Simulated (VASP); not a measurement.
# Na3Cl in VASP: further runs

Na3Cl is run at these levels: PBEsol, r2SCAN; tasks: single point.

Everything below comes from runs of VASP 6.6.1. Logs are shortened: lines on timing, memory, paths and dates and some standing lists are left out, and cuts for length are marked.

## (1) The cell of the first run

It takes space group Pm (No. 6, monoclinic). Conventional cell: a = 3.464 Å, b = 3.401 Å, c = 9.314 Å, α = 90.00°, β = 90.83°, γ = 90.00°. Within 4.9 Å of Na (site symmetry m) lie 16 Na at 3.40 to 4.85 Å and 2 Cl at 4.64 to 4.68 Å. Na (site symmetry m) has 4 Cl at 2.89 to 2.91 Å and 9 Na at 3.27 to 3.90 Å within 3.9 Å. Na (site symmetry m) has 4 Cl at 2.91 to 2.99 Å and 9 Na at 3.27 to 3.88 Å within 3.9 Å. Cl (site symmetry m) has 8 Na at 2.89 to 2.99 Å and 4 Cl at 3.40 to 3.46 Å within 3.8 Å.

## (2) Single point, PBEsol (strained and its atoms moved)

INCAR

```
SYSTEM = Na3Cl
  PREC = Accurate
  ENCUT = 520
  EDIFF = 1E-7
  ISMEAR = 0
  SIGMA = 0.1
  LREAL = .False.
  LASPH = .True.
  NELM = 100
  ALGO = Normal
  ISIF = 2
  LWAVE = .False.
  LCHARG = .False.
  GGA = PS
  NBANDS = 22
```

KPOINTS

```
regular mesh
0
Gamma
  12 12 4
  0 0 0
```

POSCAR

```
Na3Cl
1.0
    3.4642776062      0.0000000000     -0.0250324694
    0.0000000000      3.4012083344      0.0000000000
   -0.0681164104      0.0000000000      9.3136383752
Na Cl
3 1
Direct
   -0.0073016155      0.0000000000      0.4990891147
    0.5046199897      0.5000000000      0.8265581286
    0.4950235032      0.5000000000      0.1772606636
    0.0076581226      0.0000000000     -0.0029079069
```

Potentials or basis: VASP PAW PBE potentials, release 64 (Na_pv, Cl).

Started as:

```sh
> cat potpaw_PBE.64/Na_pv/POTCAR potpaw_PBE.64/Cl/POTCAR > POTCAR
> mpirun -np 1 vasp_std > vasp.out
```

OUTCAR:

```text
SYSTEM = Na3Cl
   PREC = Accurate
   ENCUT = 520
   EDIFF = 1E-7
   ISMEAR = 0
   LREAL = .False.
   LASPH = .True.
   NELM = 100
   ISIF = 2
   GGA = PS

 ion  position               nearest neighbor table
   1  0.993  0.000  0.499-
   2  0.505  0.500  0.827-
   3  0.495  0.500  0.177-
   4  0.008  0.000  0.997-

  LATTYP: Found a simple monoclinic cell.
 ALAT       =     3.4643680459
 B/A-ratio  =     0.9817687640
 C/A-ratio  =     2.6884809400
 COS(beta)  =    -0.0145387358

  Lattice vectors:

 A1 = (   3.4642776062,   0.0000000000,  -0.0250324694)
 A2 = (   0.0000000000,   3.4012083344,   0.0000000000)
 A3 = (  -0.0681164104,   0.0000000000,   9.3136383752)

Analysis of symmetry for initial positions (statically):
=====================================================================
 Subroutine PRICEL returns:
 Original cell was already a primitive cell.

 Routine SETGRP: Setting up the symmetry group for a
 simple monoclinic supercell.

 Subroutine GETGRP returns: Found  2 space group operations
 (whereof  2 operations were pure point group operations)
 out of a pool of  4 trial point group operations.

The static configuration has the point symmetry C_1h.

Analysis of symmetry for dynamics (positions and initial velocities):
=====================================================================
 Subroutine PRICEL returns:
 Original cell was already a primitive cell.

 Routine SETGRP: Setting up the symmetry group for a
 simple monoclinic supercell.

 Subroutine GETGRP returns: Found  2 space group operations
 (whereof  2 operations were pure point group operations)
 out of a pool of  4 trial point group operations.

The dynamic configuration has the point symmetry C_1h.

 Subroutine INISYM returns: Found  2 space group operations
 (whereof  2 operations are pure point group operations),
 and found     1 'primitive' translations

----------------------------------------------------------------------------------------

                                     Primitive cell

  volume of cell :     109.7343

  direct lattice vectors                    reciprocal lattice vectors
     3.464277606  0.000000000 -0.025032469     0.288675725  0.000000000  0.002111265
     0.000000000  3.401208334  0.000000000     0.000000000  0.294013157  0.000000000
    -0.068116410  0.000000000  9.313638375     0.000775880  0.000000000  0.107375100

  length of vectors
     3.464368046  3.401208334  9.313887461     0.288683446  0.294013157  0.107377903

  position of ions in fractional coordinates (direct lattice)
     0.992698385  0.000000000  0.499089115
     0.504619990  0.500000000  0.826558129
     0.495023503  0.500000000  0.177260664
     0.007658123  0.000000000  0.997092093

  ion indices of the primitive-cell ions
   primitive index   ion index
                 1           1
                 2           2
                 3           3
                 4           4

----------------------------------------------------------------------------------------

 KPOINTS: regular mesh

Automatic generation of k-mesh.
 Grid dimensions read from file:
 generate k-points for:   12   12    4

 Generating k-lattice:

  Cartesian coordinates                     Fractional coordinates (reciprocal lattice)
     0.024056310  0.000000000  0.000175939     0.083333333  0.000000000  0.000000000
     0.000000000  0.024501096  0.000000000     0.000000000  0.083333333  0.000000000
     0.000193970  0.000000000  0.026843775     0.000000000  0.000000000  0.250000000

  Length of vectors
     0.024056954  0.024501096  0.026844476

  Shift w.r.t. Gamma in fractional coordinates (k-lattice)
     0.000000000  0.000000000  0.000000000

 Subroutine IBZKPT returns following result:
 ===========================================

 Found    182 irreducible k-points:

 Following reciprocal coordinates:
            Coordinates               Weight
  0.000000  0.000000  0.000000      1.000000
  0.083333  0.000000  0.000000      2.000000
  0.166667  0.000000  0.000000      2.000000
  0.250000  0.000000  0.000000      2.000000
  0.333333  0.000000  0.000000      2.000000
  0.416667  0.000000  0.000000      2.000000
[... 16 lines left out ...]
  0.083333  0.250000  0.000000      4.000000
  0.166667  0.250000  0.000000      4.000000
 [... further k-points ...]
   k-points           NKPTS =    182   k-points in BZ     NKDIM =    182   number of bands    NBANDS=     22
   number of dos      NEDOS =    301   number of ions     NIONS =      4
   total plane-waves  NPLWV =  54880
   dimension x,y,z NGX =    28 NGY =   28 NGZ =   70
   dimension x,y,z NGXF=    56 NGYF=   56 NGZF=  140
   ions per type =               3   1
   NGX,Y,Z   is equivalent  to a cutoff of  13.44, 13.69, 12.49 a.u.
   NGXF,Y,Z  is equivalent  to a cutoff of  26.87, 27.37, 24.99 a.u.
 SYSTEM =  Na3Cl
   PREC   = accura    normal or accurate (medium, high low for compatibility)
   ISTART =      0    job   : 0-new  1-cont  2-samecut
   ICHARG =      2    charge: 1-file 2-atom 10-const
   ISPIN  =      1    spin polarized calculation?
   LNONCOLLINEAR =      F non collinear calculations
   LSORBIT =      F    spin-orbit coupling
   LASPH  =      T    aspherical Exc in radial PAW
   ENCUT  =  520.0 eV  38.22 Ry    6.18 a.u.   6.44  6.32 17.32*2*pi/ulx,y,z
   NELM   =    100;   NELMIN=  2; NELMDL= -5     # of ELM steps
   EDIFF  = 0.1E-06   stopping-criterion for ELM
   LREAL  =      F    real-space projection
   EDIFFG = 0.1E-05   stopping-criterion for IOM
   NSW    =      0    number of steps for IOM
   IBRION =     -1    ionic relax: 0-MD 1-quasi-New 2-CG
   NFREE  =      0    steps in history (QN), initial steepest desc. (CG)
   ISIF   =      2    stress and relaxation
   ISYM   =      2    0-nonsym 1-usesym 2-fastsym
   POTIM  = 0.5000    time-step for ionic-motion
   TEBEG  =    0.0;   TEEND  =   0.0 temperature during run
   PSTRESS=    0.0 pullay stress
   NELECT =      28.0000    total number of electrons
   NUPDOWN=      -1.0000    fix difference up-down
   EMIN   =  10.00;   EMAX   =-10.00  energy-range for DOS
   EFERMI =   0.00;   METHOD = LEGACY
   ISMEAR =     0;   SIGMA  =   0.10  broadening in eV -4-tet -1-fermi 0-gaus
   EFERMI_NEDOS =   21; number of points for ismear=-14 and -15
   IALGO  =     38    algorithm
   IMIX   =      4    mixing-type and parameters
     AMIX     =   0.40;   BMIX     =  1.00
     AMIX_MAG =   1.60;   BMIX_MAG =  1.00
  volume/ion in A,a.u.               =      27.43       185.13
  Fermi-wavevector in a.u.,A,eV,Ry     =   1.038357  1.962210 14.669603  1.078185
  Thomas-Fermi vector in A             =   2.172838
   LORBIT       =      0    0 simple, 1 ext, 2 COOP (PROOUT), +10 PAW based schemes
   GGA     = PS    functional components
   LHFCALC =     F    Hartree Fock is set to
   AEXX    =    0.0000 exact exchange contribution
   IVDW    =     0    specifies the selected vdW correction
   LEPSILON=     F    determine dielectric tensor
   LRPA    =     F    only Hartree local field effects (RPA)
 non-spin polarized calculation
 Gauss-broadening in eV      SIGMA  =   0.10
  energy-cutoff  :      520.00
  volume of cell :      109.73
 maximum number of plane-waves:      2977
 NGX is ok and might be reduce to    28

 number of electron      28.0000012 magnetization

 Free energy of the ion-electron system (eV)
  ---------------------------------------------------
  ext. energy  EPLUGINS =         0.00000000
  ---------------------------------------------------
  free energy    TOTEN  =        -9.28960261 eV

  energy without entropy =       -9.28376119  energy(sigma->0) =       -9.28668190

 E-fermi :   2.0644     XC(G=0):  -7.4826

 val. band max:        2.0641919588   @ k =   0.0833   0.2500   0.0000
 cond. band min:       2.0804058840   @ k =   0.0833   0.3333   0.5000
 fundamental gap:      0.0162139252
 Fermi energy:         2.0643658122

 k-point     1 :       0.0000    0.0000    0.0000
  band No.  band energies     occupation
      1     -23.2688      2.00000
      2     -23.2404      2.00000
      3     -23.2401      2.00000
      4     -23.2244      2.00000
      5     -23.2239      2.00000
      6     -23.2236      2.00000
[... 14 lines left out ...]
     21      10.7711      0.00000
     22      10.9291      0.00000

 k-point     2 :       0.0833    0.0000    0.0000
  band No.  band energies     occupation
      1     -23.2682      2.00000
      2     -23.2431      2.00000
      3     -23.2401      2.00000
      4     -23.2269      2.00000
      5     -23.2242      2.00000
      6     -23.2233      2.00000
[... 14 lines left out ...]
     21       9.5351      0.00000
     22      10.9663      0.00000

 k-point     3 :       0.1667    0.0000    0.0000
  band No.  band energies     occupation
      1     -23.2669      2.00000
      2     -23.2512      2.00000
      3     -23.2394      2.00000
      4     -23.2351      2.00000
      5     -23.2235      2.00000
      6     -23.2224      2.00000
[... 14 lines left out ...]
     21       8.5096      0.00000
     22      10.9932      0.00000

 k-point     4 :       0.2500    0.0000    0.0000
  band No.  band energies     occupation
      1     -23.2666      2.00000
      2     -23.2607      2.00000
      3     -23.2462      2.00000
      4     -23.2384      2.00000
      5     -23.2225      2.00000
      6     -23.2213      2.00000
[... 14 lines left out ...]
     21       8.3841      0.00000
     22      10.7586      0.00000

 k-point     5 :       0.3333    0.0000    0.0000
  band No.  band energies     occupation
      1     -23.2751      2.00000
      2     -23.2619      2.00000
      3     -23.2567      2.00000
      4     -23.2375      2.00000
      5     -23.2215      2.00000
      6     -23.2201      2.00000
[... 14 lines left out ...]
     21       8.1695      0.00000
     22      10.4036      0.00000

 k-point     6 :       0.4167    0.0000    0.0000
  band No.  band energies     occupation
      1     -23.2832      2.00000
      2     -23.2661      2.00000
      3     -23.2593      2.00000
      4     -23.2368      2.00000
      5     -23.2208      2.00000
      6     -23.2192      2.00000
[... 14 lines left out ...]
     21       7.8776      0.00000
     22       9.9140      0.00000

 k-point     7 :       0.5000    0.0000    0.0000
  band No.  band energies     occupation
      1     -23.2862      2.00000
      2     -23.2688      2.00000
      3     -23.2589      2.00000
      4     -23.2365      2.00000
      5     -23.2205      2.00000
      6     -23.2189      2.00000
[... 324 lines left out ...]
      6     -23.2180      2.00000
[... 14 lines left out ...]
     21       8.0288      0.00000
     22       9.2281      0.00000

 k-point    21 :       0.5000    0.1667    0.0000
  band No.  band energies     occupation
      1     -23.2836      2.00000
      2     -23.2666      2.00000
      3     -23.2573      2.00000
      4     -23.2486      2.00000
      5     -23.2327      2.00000
      6     -23.2177      2.00000
[... 14 lines left out ...]
     21       7.9731      0.00000
     22       9.0324      0.00000

 k-point    22 :       0.0000    0.2500    0.0000
  band No.  band energies     occupation
      1     -23.2687      2.00000
      2     -23.2622      2.00000
      3     -23.2505      2.00000
      4     -23.2377      2.00000
      5     -23.2215      2.00000
      6     -23.2208      2.00000
[... 14 lines left out ...]
     21       8.5919      0.00000
     22      10.9483      0.00000

 k-point    23 :       0.0833    0.2500    0.0000
  band No.  band energies     occupation
      1     -23.2682      2.00000
      2     -23.2618      2.00000
      3     -23.2502      2.00000
      4     -23.2405      2.00000
      5     -23.2243      2.00000
      6     -23.2205      2.00000
[... 14 lines left out ...]
     21       8.6288      0.00000
     22      10.1592      0.00000

 k-point    24 :       0.1667    0.2500    0.0000
  band No.  band energies     occupation
      1     -23.2669      2.00000
      2     -23.2608      2.00000
      3     -23.2492      2.00000
      4     -23.2482      2.00000
      5     -23.2321      2.00000
      6     -23.2197      2.00000
[... 14 lines left out ...]
     21       8.7725      0.00000
     22       9.0200      0.00000

 [... further k-points ...]

------------------------ aborting loop because EDIFF is reached ----------------------------------------

  FORCE on cell =-STRESS in cart. coord.  units (eV):
  Direction    XX          YY          ZZ          XY          YZ          ZX
  --------------------------------------------------------------------------------------
  -------------------------------------------------------------------------------------
  Total        0.3510160      0.8776433      0.6132621      0.0000000      0.0000000      0.0611580
  in kB        5.1250158     12.8140462      8.9539439      0.0000000      0.0000000      0.8929384
  external PRESSURE =       8.9643353 kB  Pullay stress =       0.0000000 kB

 VOLUME and BASIS-vectors are now :
 -----------------------------------------------------------------------------
  energy-cutoff  :      520.00
  volume of cell :      109.73
      direct lattice vectors                 reciprocal lattice vectors
     3.464277606  0.000000000 -0.025032469     0.288675725  0.000000000  0.002111265
     0.000000000  3.401208334  0.000000000     0.000000000  0.294013157  0.000000000
    -0.068116410  0.000000000  9.313638375     0.000775880  0.000000000  0.107375100

 POSITION                                       TOTAL-FORCE (eV/Angst)
 -----------------------------------------------------------------------------------
      3.40499      0.00000      4.62349         0.005626      0.000000      0.009549
      1.69184      1.70060      7.68563        -0.004134      0.000000     -0.131962
      1.70282      1.70060      1.63855         0.015306      0.000000      0.088930
     -0.04139      0.00000      9.28636        -0.016798      0.000000      0.033482
 -----------------------------------------------------------------------------------
    total drift:                                0.000295      0.000000     -0.002128

  FREE ENERGIE OF THE ION-ELECTRON SYSTEM (eV)
  ---------------------------------------------------
  free  energy   TOTEN  =        -9.2896026109 eV

  energy  without entropy=       -9.2837611854  energy(sigma->0) =       -9.28668190
```

Run time: 3 min. Hardware: 1 thread of AMD EPYC 9R45 (Zen 5), shared host; peak memory 0.42 GiB.

What came out:

```
Free energy            : -9.2896 eV
Pressure               : 0.9 GPa
Largest force          : 0.132 eV/Å
Band gap on the k mesh : zero (bands 14 and 15 overlap by 3.80 eV)
```

Forces in eV/Å, atoms in the order of the input:
```
Na   0.006  0.000  0.010
Na  -0.004  0.000 -0.132
Na   0.015  0.000  0.089
Cl  -0.017  0.000  0.033
```

Caveat: the cell differs from its parent crystal (strained and its atoms moved); the PAW data sets were made with another functional, which shifts forces and pressure a little.

(Continued in part 2 of 2.)
